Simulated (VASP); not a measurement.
# Re2Te (Pnnm) in VASP: further runs

Runs on Re2Te. Level: PBE. Tasks: single point.

All numbers are computed with VASP 6.6.1; they aren't measurements. Logs are shortened: lines on timing, memory, paths and dates and some standing lists are left out, and cuts for length are marked.

### Step 1. The cell of the first run

Symmetry: Pnnm, No. 58, orthorhombic system. Conventional cell: a = 3.036 Å, b = 7.655 Å, c = 4.434 Å, α = 90.00°, β = 90.00°, γ = 90.00°. Re (site symmetry m) has 6 Te at 2.67 to 3.46 Å and 8 Re at 2.90 to 3.04 Å within 3.5 Å. Te (site symmetry 2/m) has 12 Re at 2.67 to 3.46 Å and 2 Te at 3.04 Å within 3.5 Å.

### Step 2. Single point, PBE

INCAR reads:

```
SYSTEM = Re2Te
PREC = Accurate
ENCUT = 600
EDIFF = 1E-6
ISMEAR = 0
SIGMA = 0.1
LREAL = .FALSE.
LASPH = .TRUE.
NELM = 120
ALGO = Normal
ISIF = 2
LWAVE = .FALSE.
LCHARG = .FALSE.
GGA = PE
NBANDS = 29
GGA_COMPAT = .FALSE.
```

KPOINTS reads:

```
regular mesh
0
G
  6 2 4
  0 0 0
```

POSCAR reads:

```
Re2Te
1.0
    3.0360088704      0.0000000000      0.0000000000
    0.0000000000      7.6553074097      0.0000000000
    0.0000000000      0.0000000000      4.4343169230
Re Te
4 2
Direct
    0.2384612305      0.3360424176      0.0000000000
    0.7615387695      0.6639575824      0.0000000000
    0.7384612305      0.1639575824      0.5000000000
    0.2615387695      0.8360424176      0.5000000000
    0.0000000000      0.0000000000      0.0000000000
    0.5000000000      0.5000000000      0.5000000000
```

Potentials or basis: VASP PAW PBE potentials, release 64 (Re, Te).

Launch:

```sh
$ cat potpaw_PBE.64/Re/POTCAR potpaw_PBE.64/Te/POTCAR > POTCAR
$ mpirun -np 1 vasp_std > vasp.out
```

OUTCAR:

```text
SYSTEM = Re2Te
   PREC = Accurate
   ENCUT = 600
   EDIFF = 1E-6
   ISMEAR = 0
   LREAL = .FALSE.
   LASPH = .TRUE.
   NELM = 120
   ISIF = 2
   GGA = PE

 ion  position               nearest neighbor table
   1  0.238  0.336  0.000-   6 2.67   6 2.67   5 2.67   2 2.90   2 2.97   3 2.99   3 2.99   3 2.99
                             3 2.99   6 3.39   6 3.39   5 3.46
   2  0.762  0.664  0.000-   6 2.67   6 2.67   5 2.67   1 2.90   1 2.97   4 2.99   4 2.99   4 2.99
                             4 2.99   6 3.39   6 3.39   5 3.46
   3  0.738  0.164  0.500-   5 2.67   5 2.67   6 2.67   4 2.90   4 2.97   1 2.99   1 2.99   1 2.99
                             1 2.99   5 3.39   5 3.39   6 3.46
   4  0.262  0.836  0.500-   5 2.67   5 2.67   6 2.67   3 2.90   3 2.97   2 2.99   2 2.99   2 2.99
                             2 2.99   5 3.39   5 3.39   6 3.46
   5  0.000  0.000  0.000-   3 2.67   4 2.67   3 2.67   4 2.67   1 2.67   2 2.67   3 3.39   3 3.39
                             4 3.39   4 3.39   2 3.46   1 3.46
   6  0.500  0.500  0.500-   1 2.67   2 2.67   1 2.67   2 2.67   3 2.67   4 2.67   1 3.39   1 3.39
                             2 3.39   2 3.39   3 3.46   4 3.46

  LATTYP: Found a simple orthorhombic cell.
 ALAT       =     3.0360088704
 B/A-ratio  =     1.4605744292
 C/A-ratio  =     2.5215036373

  Lattice vectors:

 A1 = (  -3.0360088704,   0.0000000000,   0.0000000000)
 A2 = (   0.0000000000,   0.0000000000,   4.4343169230)
 A3 = (   0.0000000000,   7.6553074097,   0.0000000000)

Analysis of symmetry for initial positions (statically):
=====================================================================
 Subroutine PRICEL returns:
 Original cell was already a primitive cell.

 Routine SETGRP: Setting up the symmetry group for a
 simple orthorhombic supercell.

 Subroutine GETGRP returns: Found  8 space group operations
 (whereof  4 operations were pure point group operations)
 out of a pool of  8 trial point group operations.

The static configuration has the point symmetry C_2h.
 The point group associated with its full space group is D_2h.

Analysis of symmetry for dynamics (positions and initial velocities):
=====================================================================
 Subroutine PRICEL returns:
 Original cell was already a primitive cell.

 Routine SETGRP: Setting up the symmetry group for a
 simple orthorhombic supercell.

 Subroutine GETGRP returns: Found  8 space group operations
 (whereof  4 operations were pure point group operations)
 out of a pool of  8 trial point group operations.

The dynamic configuration has the point symmetry C_2h.
 The point group associated with its full space group is D_2h.

 Subroutine INISYM returns: Found  8 space group operations
 (whereof  4 operations are pure point group operations),
 and found     1 'primitive' translations

----------------------------------------------------------------------------------------

                                     Primitive cell

  volume of cell :     103.0605

  direct lattice vectors                    reciprocal lattice vectors
     3.036008870  0.000000000  0.000000000     0.329379802  0.000000000  0.000000000
     0.000000000  7.655307410  0.000000000     0.000000000  0.130628327  0.000000000
     0.000000000  0.000000000  4.434316923     0.000000000  0.000000000  0.225513877

  length of vectors
     3.036008870  7.655307410  4.434316923     0.329379802  0.130628327  0.225513877

  position of ions in fractional coordinates (direct lattice)
     0.238461231  0.336042418  0.000000000
     0.761538769  0.663957582  0.000000000
     0.738461231  0.163957582  0.500000000
     0.261538769  0.836042418  0.500000000
     0.000000000  0.000000000  0.000000000
     0.500000000  0.500000000  0.500000000

  ion indices of the primitive-cell ions
   primitive index   ion index
                 1           1
                 2           2
                 3           3
                 4           4
                 5           5
                 6           6

----------------------------------------------------------------------------------------

 KPOINTS: regular mesh

Automatic generation of k-mesh.
 Grid dimensions read from file:
 generate k-points for:    6    2    4

 Generating k-lattice:

  Cartesian coordinates                     Fractional coordinates (reciprocal lattice)
     0.054896634  0.000000000  0.000000000     0.166666667  0.000000000  0.000000000
     0.000000000  0.065314164  0.000000000     0.000000000  0.500000000  0.000000000
     0.000000000  0.000000000  0.056378469     0.000000000  0.000000000  0.250000000

  Length of vectors
     0.054896634  0.065314164  0.056378469

  Shift w.r.t. Gamma in fractional coordinates (k-lattice)
     0.000000000  0.000000000  0.000000000

 Subroutine IBZKPT returns following result:
 ===========================================

 Found     24 irreducible k-points:

 Following reciprocal coordinates:
[... 36 lines left out ...]
   POTIM  = 0.5000    time-step for ionic-motion
   TEBEG  =    0.0;   TEEND  =   0.0 temperature during run
   PSTRESS=    0.0 pullay stress
   NELECT =      40.0000    total number of electrons
   NUPDOWN=      -1.0000    fix difference up-down
   EMIN   =  10.00;   EMAX   =-10.00  energy-range for DOS
   EFERMI =   0.00;   METHOD = LEGACY
   ISMEAR =     0;   SIGMA  =   0.10  broadening in eV -4-tet -1-fermi 0-gaus
   EFERMI_NEDOS =   21; number of points for ismear=-14 and -15
   IALGO  =     38    algorithm
   IMIX   =      4    mixing-type and parameters
     AMIX     =   0.40;   BMIX     =  1.00
     AMIX_MAG =   1.60;   BMIX_MAG =  1.00
  volume/ion in A,a.u.               =      17.18       115.91
  Fermi-wavevector in a.u.,A,eV,Ry     =   1.194164  2.256643 19.402289  1.426028
  Thomas-Fermi vector in A             =   2.330161
   LORBIT       =      0    0 simple, 1 ext, 2 COOP (PROOUT), +10 PAW based schemes
   GGA     = PE    functional components
   LHFCALC =     F    Hartree Fock is set to
   AEXX    =    0.0000 exact exchange contribution
   IVDW    =     0    specifies the selected vdW correction
   LEPSILON=     F    determine dielectric tensor
   LRPA    =     F    only Hartree local field effects (RPA)
 non-spin polarized calculation
 Gauss-broadening in eV      SIGMA  =   0.10
  energy-cutoff  :      600.00
  volume of cell :      103.06
 maximum number of plane-waves:      3476
   NGX = 13   NGY = 31   NGZ = 17

 number of electron      40.0000001 magnetization

 Free energy of the ion-electron system (eV)
  ---------------------------------------------------
  ext. energy  EPLUGINS =         0.00000000
  ---------------------------------------------------
  free energy    TOTEN  =       -50.32397139 eV

  energy without entropy =      -50.29150514  energy(sigma->0) =      -50.30773827

 E-fermi :  10.0096     XC(G=0): -12.7031

 val. band max:        9.9887591247   @ k =   0.3333   0.0000   0.2500
 cond. band min:      10.0097185292   @ k =   0.1667   0.0000   0.2500
 fundamental gap:      0.0209594045
 Fermi energy:        10.0095807440

 k-point     1 :       0.0000    0.0000    0.0000
  band No.  band energies     occupation
      1      -5.2662      2.00000
      2      -4.3100      2.00000
      3       1.1086      2.00000
      4       3.0723      2.00000
      5       3.1310      2.00000
      6       4.1258      2.00000
[... 21 lines left out ...]
     28      13.5184      0.00000
     29      13.8516      0.00000

 k-point     2 :       0.1667    0.0000    0.0000
  band No.  band energies     occupation
      1      -4.8225      2.00000
      2      -3.9462      2.00000
      3       1.5565      2.00000
      4       3.2054      2.00000
      5       3.2714      2.00000
      6       4.2699      2.00000
[... 21 lines left out ...]
     28      13.4146      0.00000
     29      14.2487      0.00000

 k-point     3 :       0.3333    0.0000    0.0000
  band No.  band energies     occupation
      1      -3.6116      2.00000
      2      -2.9880      2.00000
      3       2.3648      2.00000
      4       3.2832      2.00000
      5       3.5132      2.00000
      6       3.5851      2.00000
[... 638 lines left out ...]
      5       4.0800      2.00000
      6       4.0800      2.00000
[... 21 lines left out ...]
     28      13.3990      0.00000
     29      14.1142      0.00000

 k-point    24 :       0.5000    0.5000    0.5000
  band No.  band energies     occupation
      1      -2.2366      2.00000
      2      -2.2366      2.00000
      3       2.0917      2.00000
      4       2.0917      2.00000
      5       3.7713      2.00000
      6       3.7713      2.00000
[... 21 lines left out ...]
     28      13.1793      0.00000
     29      15.0513      0.00000

------------------------ aborting loop because EDIFF is reached ----------------------------------------

  FORCE on cell =-STRESS in cart. coord.  units (eV):
  Direction    XX          YY          ZZ          XY          YZ          ZX
  --------------------------------------------------------------------------------------
  -------------------------------------------------------------------------------------
  Total       -0.0015648      0.0771320     -0.0140969     -0.0000000      0.0000000      0.0000000
  in kB       -0.0243263      1.1990932     -0.2191506     -0.0000000      0.0000000      0.0000000
  external PRESSURE =       0.3185387 kB  Pullay stress =       0.0000000 kB

 VOLUME and BASIS-vectors are now :
 -----------------------------------------------------------------------------
  energy-cutoff  :      600.00
  volume of cell :      103.06
      direct lattice vectors                 reciprocal lattice vectors
     3.036008870  0.000000000  0.000000000     0.329379802  0.000000000  0.000000000
     0.000000000  7.655307410  0.000000000     0.000000000  0.130628327  0.000000000
     0.000000000  0.000000000  4.434316923     0.000000000  0.000000000  0.225513877

 POSITION                                       TOTAL-FORCE (eV/Angst)
 -----------------------------------------------------------------------------------
      0.72397      2.57251      0.00000         0.005191     -0.025550      0.000000
      2.31204      5.08280      0.00000        -0.005191      0.025550     -0.000000
      2.24197      1.25515      2.21716         0.005191      0.025550      0.000000
      0.79403      6.40016      2.21716        -0.005191     -0.025550     -0.000000
      0.00000      0.00000      0.00000         0.000000     -0.000000      0.000000
      1.51800      3.82765      2.21716         0.000000     -0.000000      0.000000
 -----------------------------------------------------------------------------------
    total drift:                                0.000000     -0.000000      0.000000

  FREE ENERGIE OF THE ION-ELECTRON SYSTEM (eV)
  ---------------------------------------------------
  free  energy   TOTEN  =       -50.3239713876 eV

  energy  without entropy=      -50.2915051431  energy(sigma->0) =      -50.30773827
```

Run time: 1.7 min. Hardware: 1 thread of Intel Xeon Platinum 8175M at 2.50GHz (Skylake/Cascade Lake), shared host; peak memory 0.27 GiB.

Results:

```
Free energy            : -50.3240 eV
Pressure               : 0.0 GPa
Largest force          : 0.026 eV/Å
Band gap on the k mesh : zero (bands 20 and 21 overlap by 1.16 eV)
```

Forces on the atoms (eV/Å):
```
Re   0.005 -0.026  0.000
Re  -0.005  0.026  0.000
Re   0.005  0.026  0.000
Re  -0.005 -0.026  0.000
Te   0.000  0.000  0.000
Te   0.000  0.000  0.000
```

Stress tensor (GPa, compression positive):
```
 0.00  0.00  0.00
 0.00  0.12  0.00
 0.00  0.00 -0.02
```

Levels at points of the mesh, in eV from the Fermi level:
| k point | band 16 | band 17 | band 18 | band 19 | band 20 | band 21 | band 22 | band 23 | band 24 | band 25 |
| --- | --- | --- | --- | --- | --- | --- | --- | --- | --- | --- |
| (0.00, 0.00, 0.00) | -1.42 | -1.32 | -1.28 | -0.44 | -0.20 | 0.51 | 0.71 | 0.94 | 1.10 | 1.56 |
| (0.50, 0.00, 0.00) | -1.95 | -0.03 | -0.03 | 0.26 | 0.26 | 0.81 | 0.81 | 1.06 | 1.06 | 2.75 |
| (0.00, 0.50, 0.00) | -1.37 | -1.34 | -1.34 | 0.56 | 0.56 | 0.77 | 0.77 | 0.94 | 0.94 | 1.44 |
| (0.50, 0.50, 0.00) | -2.20 | -1.19 | -1.19 | -0.40 | -0.40 | 1.65 | 1.65 | 1.98 | 1.98 | 2.73 |
| (0.00, 0.00, 0.50) | -1.97 | -0.98 | -0.98 | -0.78 | -0.78 | 0.02 | 0.02 | 0.17 | 0.17 | 1.87 |
| (0.50, 0.00, 0.50) | -2.54 | -1.86 | -1.86 | -0.35 | -0.35 | 1.34 | 1.34 | 1.64 | 1.65 | 1.91 |
| (0.00, 0.50, 0.50) | -1.79 | -1.34 | -1.34 | -0.66 | -0.66 | -0.36 | -0.36 | 0.51 | 0.51 | 1.74 |
| (0.50, 0.50, 0.50) | -2.21 | -1.93 | -1.93 | -1.31 | -1.31 | 0.68 | 0.68 | 0.77 | 0.77 | 2.73 |

Caveat: the k points lie up to 0.41 Å⁻¹ apart, too coarse for converged energies and pressures of a metal; spin-orbit coupling is left out, which moves the levels of the heavy elements.

### Step 3. Single point, PBE

This run uses another cell than the first one, of 17.11 Å³/atom.

INCAR reads:

```
PREC = Accurate ; ENCUT = 600
EDIFF = 1E-6 ; ISMEAR = 0
SIGMA = 0.1 ; LREAL = F
LASPH = T ; NELM = 120
ALGO = Normal ; ISIF = 2
LWAVE = F ; LCHARG = T
GGA = PE ; LELF = T
LVHAR = T ; NBANDS = 29
GGA_COMPAT = F
```

KPOINTS reads:

```
Automatic mesh
0
Gamma
  4 4 4
```

POSCAR reads:

```
Re2Te
1.0
    2.9866923065      0.0000000000      0.0000000000
    0.0000000000      7.6771828090      0.0000000000
    0.0000000000      0.0000000000      4.4764585756
Re Te
4 2
Direct
    0.2352704702      0.3376521973      0.0000000000
    0.7647295298      0.6623478027      0.0000000000
    0.7352704702      0.1623478027      0.5000000000
    0.2647295298      0.8376521973      0.5000000000
    0.0000000000      0.0000000000      0.0000000000
    0.5000000000      0.5000000000      0.5000000000
```

Potentials or basis: VASP PAW PBE potentials, release 64 (Re, Te).

Launch:

```sh
$ cat potpaw_PBE.64/Re/POTCAR potpaw_PBE.64/Te/POTCAR > POTCAR
$ mpirun -np 1 vasp_std > vasp.out
```

It took 1.8 min on 1 thread of Intel Xeon Platinum 8175M at 2.50GHz (Skylake/Cascade Lake), shared host; peak memory 0.28 GiB.

The run converged. Its results:

```yaml
Free_energy: -50.5384 eV
Pressure: 0.1 GPa
Largest_force: 0.008 eV/Å
Band_gap_on_the_k_mesh: zero (bands 20 and 21 overlap by 0.91 eV)
```

Forces in eV/Å, atoms in the order of the input:
```
Re   0.004  0.006  0.000
Re  -0.004 -0.006  0.000
Re   0.004 -0.006  0.000
Re  -0.004  0.006  0.000
Te   0.000  0.000  0.000
Te   0.000  0.000  0.000
```

Stress tensor (GPa, compression positive):
```
 0.15  0.00  0.00
 0.00  0.16  0.00
 0.00  0.00 -0.13
```

Levels at points of the mesh, in eV from the Fermi level:
| k point | band 18 | band 19 | band 20 | band 21 | band 22 | band 23 |
| --- | --- | --- | --- | --- | --- | --- |
| (0.00, 0.00, 0.00) | -0.96 | -0.20 | 0.00 | 0.65 | 0.85 | 1.11 |
| (0.50, 0.00, 0.00) | 0.03 | 0.36 | 0.36 | 1.00 | 1.00 | 1.16 |
| (0.00, 0.50, 0.00) | -1.02 | 0.77 | 0.77 | 0.94 | 0.94 | 1.09 |
| (0.50, 0.50, 0.00) | -1.04 | -0.35 | -0.35 | 1.79 | 1.79 | 2.27 |
| (0.00, 0.00, 0.50) | -1.02 | -0.44 | -0.44 | 0.26 | 0.26 | 0.43 |
| (0.50, 0.00, 0.50) | -1.76 | -0.27 | -0.27 | 1.46 | 1.46 | 1.88 |
| (0.00, 0.50, 0.50) | -0.97 | -0.64 | -0.64 | -0.12 | -0.12 | 0.78 |
| (0.50, 0.50, 0.50) | -1.82 | -1.20 | -1.20 | 0.76 | 0.76 | 0.82 |

Caveat: the k points lie up to 0.53 Å⁻¹ apart, too coarse for converged energies and pressures of a metal; spin-orbit coupling is left out, which moves the levels of the heavy elements.

### Step 4. Single point, PBE

This run uses another cell than the first one, of 18.75 Å³/atom.

INCAR reads:

```
PREC = Accurate ; ENCUT = 600
EDIFF = 1E-6 ; ISMEAR = 0
SIGMA = 0.1 ; LREAL = F
LASPH = T ; NELM = 120
ALGO = Normal ; ISIF = 2
LWAVE = F ; LCHARG = F
GGA = PE ; NBANDS = 29
GGA_COMPAT = F
```

KPOINTS reads:

```
Automatic mesh
0
Gamma
  4 4 6
```

POSCAR reads:

```
Re2Te
1.0
    4.9456987027      0.0000000000      0.0000000000
    0.0000000000      6.0361870995      0.0000000000
    0.0000000000      0.0000000000      3.7681937828
Re Te
4 2
Direct
    0.2004000000      0.3787000000      0.0000000000
    0.7996000000      0.6213000000      0.0000000000
    0.7004000000      0.1213000000      0.5000000000
    0.2996000000      0.8787000000      0.5000000000
    0.0000000000      0.0000000000      0.0000000000
    0.5000000000      0.5000000000      0.5000000000
```

Launch:

```sh
$ cat potpaw_PBE.64/Re/POTCAR potpaw_PBE.64/Te/POTCAR > POTCAR
$ mpirun -np 1 vasp_std > vasp.out
```

Wall time 3.3 min (1 thread of Intel Xeon Platinum 8175M at 2.50GHz (Skylake/Cascade Lake), shared host); peak memory 0.3 GiB.

It converged, with:

```
Free energy            : -45.0163 eV
Pressure               : 23.6 GPa
Largest force          : 2.195 eV/Å
Band gap on the k mesh : zero (bands 20 and 21 overlap by 0.53 eV)
```

Forces on the atoms (eV/Å):
```
Re  -1.328  1.747  0.000
Re   1.328 -1.747  0.000
Re  -1.328 -1.747  0.000
Re   1.328  1.747  0.000
Te   0.000  0.000  0.000
Te   0.000  0.000  0.000
```

Stress tensor (GPa, compression positive):
```
10.06  0.00  0.00
 0.00 23.79  0.00
 0.00  0.00 36.91
```

Levels at points of the mesh, in eV from the Fermi level:
```tsv
k point	band 16	band 17	band 18	band 19	band 20	band 21	band 22	band 23	band 24	band 25
(0.00, 0.00, 0.00)	-1.58	-1.47	-1.44	-0.70	-0.51	-0.14	0.77	0.91	1.03	1.30
(0.50, 0.00, 0.00)	-1.93	-0.72	-0.72	-0.49	-0.49	0.41	0.41	0.83	0.83	2.00
(0.00, 0.50, 0.00)	-1.95	-1.31	-1.31	-0.44	-0.44	0.03	0.03	0.94	0.94	3.29
(0.50, 0.50, 0.00)	-2.33	-0.71	-0.71	0.27	0.27	0.45	0.45	0.51	0.51	3.30
(0.00, 0.00, 0.50)	-0.84	-0.31	-0.31	-0.17	-0.17	0.34	0.34	1.58	1.58	1.61
(0.50, 0.00, 0.50)	-2.31	-0.53	-0.53	-0.18	-0.18	0.18	0.18	1.28	1.28	1.90
(0.00, 0.50, 0.50)	-0.74	-0.39	-0.39	-0.05	-0.05	0.41	0.41	0.65	0.65	1.92
(0.50, 0.50, 0.50)	-1.08	-0.87	-0.87	-0.10	-0.10	-0.03	-0.03	1.11	1.11	1.47
```

Caveat: the stress differs along the axes, from 10 to 37 GPa; spin-orbit coupling is left out, which moves the levels of the heavy elements; forces of over 1 eV/Å act on the atoms, so gaps and moduli don't describe the material at rest.

### Step 5. Summary

| cell | k mesh | gap on the mesh (eV) | pressure (GPa) | largest force (eV/Å) |
| --- | --- | --- | --- | --- |
| a = 3.036, b = 7.655, c = 4.434 Å, 6 atoms, atomic positions A | 6 × 2 × 4 | none | 0.0 | 0.03 |
| a = 2.987, b = 7.677, c = 4.476 Å, 6 atoms, atomic positions B | 4 × 4 × 4 | none | 0.1 | 0.01 |
| a = 4.946, b = 6.036, c = 3.768 Å, 6 atoms, atomic positions C | 4 × 4 × 6 | none | 23.6 | 2.19 |

Alike in all rows: task single point; level PBE; potentials or basis VASP PAW PBE potentials, release 64 (Re, Te); no spin polarisation; cutoff (eV) 600; smearing gaussian 0.1 eV.

Caveats: some runs use coarse meshes; spin-orbit coupling is left out, which moves the levels of the heavy elements; the stress differs along the axes, from 10 to 37 GPa (at least some runs); forces of over 1 eV/Å act on the atoms, so gaps and moduli don't describe the material at rest (at least some runs).

Total energies depend on the potentials used, so only differences within one code and one set of settings carry meaning.

The gap in the log of VASP goes by the Fermi energy; the results here count the filled bands.